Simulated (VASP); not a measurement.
A run of VASP 6.6.1 is set up as follows.

Contents of INCAR:

```
SYSTEM = Ca2TiAlC6N6
PREC = Accurate
ENCUT = 600
EDIFF = 1E-6
ISMEAR = 0
SIGMA = 0.1
LREAL = Auto
LASPH = .True.
NELM = 150
ALGO = Normal
ISIF = 3
LWAVE = .False.
LCHARG = .False.
ISPIN = 2
MAGMOM = 0 0 1 0 0 0 0 0 0 0 0 0 0 0 0 0
LORBIT = 11
LMAXMIX = 4
GGA = PE
IBRION = 2
NSW = 90
EDIFFG = -0.04
KPAR = 2
```

File KPOINTS:

```
Automatic mesh
0
Gamma
  4 4 4
  0 0 0
```

The input POSCAR:

```
Ca2TiAlC6N6
1.0
    0.0000000000      5.0750000000      5.0750000000
    5.0750000000      0.0000000000      5.0750000000
    5.0750000000      5.0750000000      0.0000000000
Ca Ti Al C N
2 1 1 6 6
Direct
    0.2500000000      0.2500000000      0.2500000000
    0.7500000000      0.7500000000      0.7500000000
    0.5000000000      0.5000000000      0.5000000000
    0.0000000000      0.0000000000      0.0000000000
    0.8152709400      0.1847290600      0.1847290600
    0.1847290600      0.8152709400      0.1847290600
    0.1847290600      0.1847290600      0.8152709400
    0.1847290600      0.8152709400      0.8152709400
    0.8152709400      0.1847290600      0.8152709400
    0.8152709400      0.8152709400      0.1847290600
    0.7000000000      0.3000000000      0.3000000000
    0.3000000000      0.7000000000      0.3000000000
    0.3000000000      0.3000000000      0.7000000000
    0.3000000000      0.7000000000      0.7000000000
    0.7000000000      0.3000000000      0.7000000000
    0.7000000000      0.7000000000      0.3000000000
```

Potentials or basis: VASP PAW PBE potentials, release 64 (Ca_sv, Ti_sv, Al, C, N).

Run with:

```console
$ cat potpaw_PBE.64/Ca_sv/POTCAR potpaw_PBE.64/Ti_sv/POTCAR potpaw_PBE.64/Al/POTCAR potpaw_PBE.64/C/POTCAR potpaw_PBE.64/N/POTCAR > POTCAR
$ mpirun -np 2 vasp_std > vasp.out
```

Question: Predict the relaxed cell.

Answer: a = 7.441 Å, b = 7.441 Å, c = 7.441 Å, α = 60.00°, β = 60.00°, γ = 60.00°.

Question: Predict the net moment.

Answer: 0.00 μB per cell.

Question: What does it give for the relaxed volume?

Answer: 18.21 Å³/atom.

Question: Predict the space group after relaxing (to 0.1 Å).

Answer: Fm-3m (No. 225).

Step by step:
| step | energy change (eV) | largest force (eV/Å) | pressure (GPa) | volume (Å³) |
| --- | --- | --- | --- | --- |
| 1 | 0.0000 | 3.0099 | 10.48 | 261.42 |
| 2 | 6.5505 | 10.2316 | -13.23 | 303.96 |
| 3 | -0.3706 | 3.6061 | 3.04 | 268.48 |
| 4 | -0.3852 | 3.1783 | 3.92 | 267.43 |
| 5 | -1.3347 | 0.2659 | -2.15 | 302.31 |
| 6 | -1.3664 | 0.6475 | -1.46 | 296.30 |
| 7 | -1.0707 | 3.5223 | 4.55 | 288.15 |
| 8 | -1.3806 | 0.3079 | -0.49 | 294.81 |
| 9 | -1.3959 | 0.1223 | -0.14 | 292.34 |
| 10 | -1.3991 | 0.1350 | 0.11 | 290.68 |
| 11 | -1.3978 | 0.3311 | 0.59 | 290.54 |
| 12 | -1.3998 | 0.1197 | 0.29 | 290.63 |
| 13 | -1.4011 | 0.0679 | 0.22 | 290.90 |
| 14 | -1.4018 | 0.0107 | 0.10 | 291.31 |

The PBE cell relaxation behind this (16 atoms in its input) took 43 min on 2 MPI ranks of Intel Xeon 6975P-C (Granite Rapids). The host was shared, so the time is rough.
